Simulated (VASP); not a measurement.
Write the native input for VASP 6.6.1 that does the following.

| Property | Result |
| --- | --- |
| Task | single point |
| Functional | PBE |
| Potentials or basis | VASP PAW PBE potentials, release 64 (Ra_sv, F) |
| Cutoff | 520 eV |
| k mesh | 7 × 7 × 7 |
| Occupations | fermi-dirac, width 0.05 eV |
| Spin | no spin polarisation |
| Further INCAR settings | ALGO = Normal; EDIFF = 1e-07; NBANDS = 19 |

The structure of RaF2 lies in POSCAR:

```
RaF2
1.0
    0.0000000000      3.1840000000      3.1840000000
    3.1840000000      0.0000000000      3.1840000000
    3.1840000000      3.1840000000      0.0000000000
Ra F
1 2
Direct
    0.0000000000      0.0000000000      0.0000000000
    0.7500000000      0.7500000000      0.7500000000
    0.2500000000      0.2500000000      0.2500000000
```

One way to write it, as run:

INCAR

```
ALGO     = Normal         # electronic algorithm
EDIFF    = 1E-7           # SCF threshold, eV
ENCUT    = 520            # plane-wave cutoff, eV
GGA      = PE             # functional
ISIF     = 2              # what is computed and relaxed
ISMEAR   = -1             # smearing method
LASPH    = True           # aspherical terms in the spheres
LCHARG   = False          # write CHGCAR
LREAL    = False          # projectors in reciprocal space
LWAVE    = False          # write WAVECAR
NBANDS   = 19             # bands
NELM     = 100            # most SCF steps
PREC     = Accurate       # precision mode
SIGMA    = 0.05           # smearing width, eV
```

KPOINTS

```
k-points
0
Gamma
  7 7 7
```

Potentials or basis: VASP PAW PBE potentials, release 64 (Ra_sv, F).

Command:

```sh
$ cat potpaw_PBE.64/Ra_sv/POTCAR potpaw_PBE.64/F/POTCAR > POTCAR
$ mpirun -np 1 vasp_std > vasp.out
```

Results of the run:

```json
{"Pressure": "1.8 GPa", "Band gap on the k mesh": "6.08 eV (least direct gap 6.22 eV)"}
```

Caveat: spin-orbit coupling is left out, which moves the levels of the heavy elements; an odd mesh through Γ misses points on the zone boundary, where band edges can lie.

Run time: 34 s on 1 thread of Intel(R) Xeon(R) Platinum 8488C (Sapphire Rapids), with other jobs on the host, peak memory 0.21 GiB.
